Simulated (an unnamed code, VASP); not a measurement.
## Two plane-wave programs on C

```
C
1.0
     0.00000    1.78337    1.78337
     1.78337    0.00000    1.78337
     1.78337    1.78337    0.00000
C
2
Direct
  0.75000 0.75000 0.75000
  0.50000 0.50000 0.50000
```

Alike in both runs: functional r2SCANh; k mesh 7 × 7 × 7; occupations fermi-dirac, width 0.05 eV; no spin polarisation.

|  | VASP | unnamed code |
| --- | --- | --- |
| version | VASP 6.6.1 | unnamed code |
| potentials or method | VASP PAW PBE potentials, release 64 (C_h) | unnamed-code PAW |
| plane-wave cutoff (eV) | 1060 | 500 |
| valence electrons in the cell | 8 | 8 |
| task | single point | band structure |

```tsv
	VASP	unnamed code	unnamed code less VASP
gap on the k mesh at the Fermi level (eV)	5.21	5.20	-0.009
least direct gap on the mesh (eV)	6.66	6.65	-0.010
```

VASP's potentials were made for PBE, not for r2SCANh. The functional is the same, so the differences come from potentials, cutoffs and numerics.

The k mesh is coarse, so the values compare programs but aren't converged. Noted on the unnamed code's run: the k mesh misses the band edges, so the gap on the mesh is wider than the one along the path.

Run times:

- unnamed code: 79 s of wall time on 2 threads of an Intel Xeon at 2.7 GHz, started by `dft run input.yaml --threads 2 --pin off --max-ram 5632MiB --backend cpu --events-out ev --progress --plain --runs-dir out`.

Each run was timed once on a host shared with other jobs, which can slow it. A time includes anything else that the run computed. The unnamed code was a development build. These times show the scale of the cost.
